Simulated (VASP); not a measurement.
# GaSb (I-4m2) in VASP: notebook, part 2 of 2

VASP 6.6.1. Earlier steps stand in the parts before.

### 3 Single point, PBE

The input, INCAR:

```
PREC = Accurate
ENCUT = 500
EDIFF = 1E-6
ISMEAR = 0
SIGMA = 0.01
LREAL = False
LASPH = True
NELM = 120
ALGO = Normal
ISIF = 2
LWAVE = False
LCHARG = False
GGA = PE
NBANDS = 16
GGA_COMPAT = False
```

The input, KPOINTS:

```
Automatic mesh
0
Gamma
  10 10 10
```

The input, POSCAR:

```
GaSb
1.0
    0.0000000000      3.0934595295      3.1533818640
    3.0934595295      0.0000000000      3.1533818640
    3.0934595295      3.0934595295      0.0000000000
Ga Sb
1 1
Direct
    0.0000000000      0.0000000000      0.0000000000
    0.2500000000      0.2500000000      0.2500000000
```

Potentials or basis: VASP PAW PBE potentials, release 64 (Ga_d, Sb).

The run is started by

```console
$ cat potpaw_PBE.64/Ga_d/POTCAR potpaw_PBE.64/Sb/POTCAR > POTCAR
$ mpirun -np 1 vasp_std > vasp.out
```

OUTCAR:

```text
PREC = Accurate
   ENCUT = 500
   EDIFF = 1E-6
   ISMEAR = 0
   LREAL = False
   LASPH = True
   NELM = 120
   ISIF = 2
   GGA = PE

 ion  position               nearest neighbor table
   1  0.000  0.000  0.000-   2 2.70   2 2.70   2 2.70   2 2.70
   2  0.250  0.250  0.250-   1 2.70   1 2.70   1 2.70   1 2.70

  LATTYP: Found a body centered tetragonal cell.
 ALAT       =     4.3748124213
 C/A-ratio  =     1.4416078041

  Lattice vectors:

 A1 = (  -3.0934595295,   0.0000000000,   3.1533818640)
 A2 = (   3.0934595295,   0.0000000000,   3.1533818640)
 A3 = (   0.0000000000,   3.0934595295,  -3.1533818640)

Analysis of symmetry for initial positions (statically):
=====================================================================
 Subroutine PRICEL returns:
 Original cell was already a primitive cell.

 Routine SETGRP: Setting up the symmetry group for a
 body centered tetragonal supercell.

 Subroutine GETGRP returns: Found  8 space group operations
 (whereof  8 operations were pure point group operations)
 out of a pool of 16 trial point group operations.

The static configuration has the point symmetry D_2d.

Analysis of symmetry for dynamics (positions and initial velocities):
=====================================================================
 Subroutine PRICEL returns:
 Original cell was already a primitive cell.

 Routine SETGRP: Setting up the symmetry group for a
 body centered tetragonal supercell.

 Subroutine GETGRP returns: Found  8 space group operations
 (whereof  8 operations were pure point group operations)
 out of a pool of 16 trial point group operations.

The dynamic configuration has the point symmetry D_2d.

 Subroutine INISYM returns: Found  8 space group operations
 (whereof  8 operations are pure point group operations),
 and found     1 'primitive' translations

----------------------------------------------------------------------------------------

[... 111 lines left out ...]
     AMIX     =   0.40;   BMIX     =  1.00
     AMIX_MAG =   1.60;   BMIX_MAG =  1.00
  volume/ion in A,a.u.               =      30.18       203.64
  Fermi-wavevector in a.u.,A,eV,Ry     =   1.093790  2.066963 16.277684  1.196376
  Thomas-Fermi vector in A             =   2.230082
   LORBIT       =      0    0 simple, 1 ext, 2 COOP (PROOUT), +10 PAW based schemes
   GGA     = PE    functional components
   LHFCALC =     F    Hartree Fock is set to
   AEXX    =    0.0000 exact exchange contribution
   IVDW    =     0    specifies the selected vdW correction
   LEPSILON=     F    determine dielectric tensor
   LRPA    =     F    only Hartree local field effects (RPA)
 non-spin polarized calculation
 Gauss-broadening in eV      SIGMA  =   0.01
  energy-cutoff  :      500.00
  volume of cell :       60.35
 maximum number of plane-waves:      1560
   NGX = 17   NGY = 17   NGZ = 15

 number of electron      18.0000012 magnetization

 Free energy of the ion-electron system (eV)
  ---------------------------------------------------
  ext. energy  EPLUGINS =         0.00000000
  ---------------------------------------------------
  free energy    TOTEN  =        -7.36941208 eV

  energy without entropy =       -7.36940079  energy(sigma->0) =       -7.36940643

 E-fermi :   4.3814     XC(G=0):  -8.8609

 val. band max:        4.3813821077   @ k =   0.0000   0.0000   0.0000
 cond. band min:       4.3813822675   @ k =   0.0000   0.0000   0.0000
 fundamental gap:      0.0000001598
 Fermi energy:         4.3813821875

 k-point     1 :       0.0000    0.0000    0.0000
  band No.  band energies     occupation
      1     -10.5949      2.00000
      2     -10.5921      2.00000
      3     -10.5921      2.00000
      4     -10.5523      2.00000
      5     -10.5496      2.00000
      6      -6.7758      2.00000
[... 433 lines left out ...]
      3     -10.5767      2.00000
      4     -10.5556      2.00000
      5     -10.5500      2.00000
      6      -5.3098      2.00000
[... 8 lines left out ...]
     15      14.4561      0.00000
     16      14.5688      0.00000

 [... further k-points ...]

------------------------ aborting loop because EDIFF is reached ----------------------------------------

  FORCE on cell =-STRESS in cart. coord.  units (eV):
  Direction    XX          YY          ZZ          XY          YZ          ZX
  --------------------------------------------------------------------------------------
  -------------------------------------------------------------------------------------
  Total        0.0249420      0.0249420     -0.2830157      0.0000000      0.0000000      0.0000000
  in kB        0.6621338      0.6621338     -7.5132112      0.0000000      0.0000000      0.0000000
  external PRESSURE =      -2.0629812 kB  Pullay stress =       0.0000000 kB

 VOLUME and BASIS-vectors are now :
 -----------------------------------------------------------------------------
  energy-cutoff  :      500.00
  volume of cell :       60.35
      direct lattice vectors                 reciprocal lattice vectors
     0.000000000  3.093459530  3.153381864    -0.161631337  0.161631337  0.158559928
     3.093459530  0.000000000  3.153381864     0.161631337 -0.161631337  0.158559928
     3.093459530  3.093459530  0.000000000     0.161631337  0.161631337 -0.158559928

 POSITION                                       TOTAL-FORCE (eV/Angst)
 -----------------------------------------------------------------------------------
      0.00000      0.00000      0.00000        -0.000000     -0.000000     -0.000000
      1.54673      1.54673      1.57669         0.000000      0.000000      0.000000
 -----------------------------------------------------------------------------------
    total drift:                                0.000001      0.000001     -0.000001

  FREE ENERGIE OF THE ION-ELECTRON SYSTEM (eV)
  ---------------------------------------------------
  free  energy   TOTEN  =        -7.3694120755 eV

  energy  without entropy=       -7.3694007917  energy(sigma->0) =       -7.36940643
```

Run time: 64 s. Hardware: 1 thread of Intel Xeon 8481C, shared host; peak memory 0.24 GiB.

What came out:

* Free energy: -7.3694 eV
* Pressure: -0.2 GPa
* Band gap on the k mesh: zero (filled and empty bands touch)

Levels at points of the mesh, in eV from the Fermi level:
```
           k point  band 6  band 7  band 8  band 9  band 10  band 11  band 12  band 13
(0.00, 0.00, 0.00)  -11.16   -0.37   -0.11    0.00     0.00     2.74     2.74     2.79
(0.50, 0.00, 0.00)   -9.66   -6.15   -1.18   -1.04     0.26     3.67     3.76     6.46
(0.50, 0.50, 0.00)   -8.95   -6.67   -2.36   -2.36     1.01     1.39     8.29     8.29
(0.50, 0.00, 0.50)   -8.89   -6.59   -2.47   -2.46     0.87     1.28     8.29     8.30
```

Caveat: semilocal functionals underestimate gaps, and a narrow one can read as zero; spin-orbit coupling is left out, which moves the levels of the heavy elements.

The gap in the log of VASP goes by the Fermi energy; the results here count the filled bands.